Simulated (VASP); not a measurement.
A run of VASP 6.6.1 is set up as follows.

INCAR

```
SYSTEM = W16N
PREC     = Accurate       ! precision mode
ENCUT    = 520            ! plane-wave cutoff, eV
EDIFF    = 1E-7           ! SCF threshold, eV
ISMEAR   = 0              ! smearing method
SIGMA    = 0.1            ! smearing width, eV
LREAL    = Auto         
LASPH    = .True.         ! aspherical terms in the spheres
NELM     = 100            ! most SCF steps
ALGO     = Normal         ! electronic algorithm
ISIF     = 2              ! what is computed and relaxed
LWAVE    = .False.        ! write WAVECAR
LCHARG   = .False.        ! write CHGCAR
GGA      = PE             ! functional
NBANDS   = 128            ! bands
KPAR     = 2
```

The input KPOINTS:

```
Automatic mesh
0
Gamma
  3 3 3
  0 0 0
```

The input POSCAR:

```
W16N
1.0
    6.3200000000      0.0000000000      0.0000000000
    0.0000000000      6.3200000000      0.0000000000
    0.0000000000      0.0000000000      6.3200000000
W N
16 1
Direct
    0.0070567658     -0.0003547182     -0.0456808925
    0.5070938767     -0.0003351858     -0.0013815499
    0.0071387811      0.4996636930     -0.0013561859
    0.0070914997     -0.0003527927      0.5453216711
    0.2571455229      0.2496916320      0.2497867065
    0.5070636763      0.4996384634      0.0050139254
    0.5071472607     -0.0003382161      0.5010173223
    0.7570452976      0.2497036726      0.2497605764
    0.0070606958      0.4996642911      0.5009944941
    0.2571514481      0.7495981974      0.2497891167
    0.2659344862      0.2585176545      0.7497392812
    0.5071160153      0.4996381347      0.4945134745
    0.7570055294      0.7495718281      0.2497603243
    0.7482166431      0.2585368333      0.7497908834
    0.2659476796      0.7407809515      0.7497421112
    0.7481925840      0.7407537544      0.7497900107
    0.0070711377     -0.0003924932      0.2498064305
```

Potentials or basis: VASP PAW PBE potentials, release 64 (W_sv, N).

Run with:

```bash
$ cat potpaw_PBE.64/W_sv/POTCAR potpaw_PBE.64/N/POTCAR > POTCAR
$ mpirun -np 2 vasp_std > vasp.out
```

Q: Estimate the pressure.

A: 18.3 GPa.

Q: What does it give for the band gap on the k mesh?

A: Zero (an odd number of electrons rules out a gap without spin polarisation).

Q: Estimate the largest force.

A: 0.102 eV/Å.

Forces on the atoms (eV/Å):
```
W    0.003  0.000 -0.102
W   -0.002 -0.001 -0.001
W   -0.005 -0.001 -0.004
W   -0.003  0.000  0.092
W    0.020  0.020  0.000
W    0.003  0.001  0.016
W   -0.006 -0.002 -0.004
W   -0.019  0.020  0.003
W    0.004 -0.002 -0.003
W    0.019 -0.019  0.000
W    0.009  0.007  0.005
W   -0.005  0.000 -0.014
W   -0.017 -0.018  0.003
W   -0.007  0.002  0.000
W    0.008 -0.008  0.005
W   -0.004 -0.001  0.000
N    0.002  0.002  0.004
```

Caveat: spin-orbit coupling is left out, which moves the levels of the heavy elements.

Run time: the PBE single point behind this (17 atoms in its input) needed 6.8 min of wall time on 2 MPI ranks of Intel Xeon Platinum 8488C (Sapphire Rapids). The host was shared with other jobs.
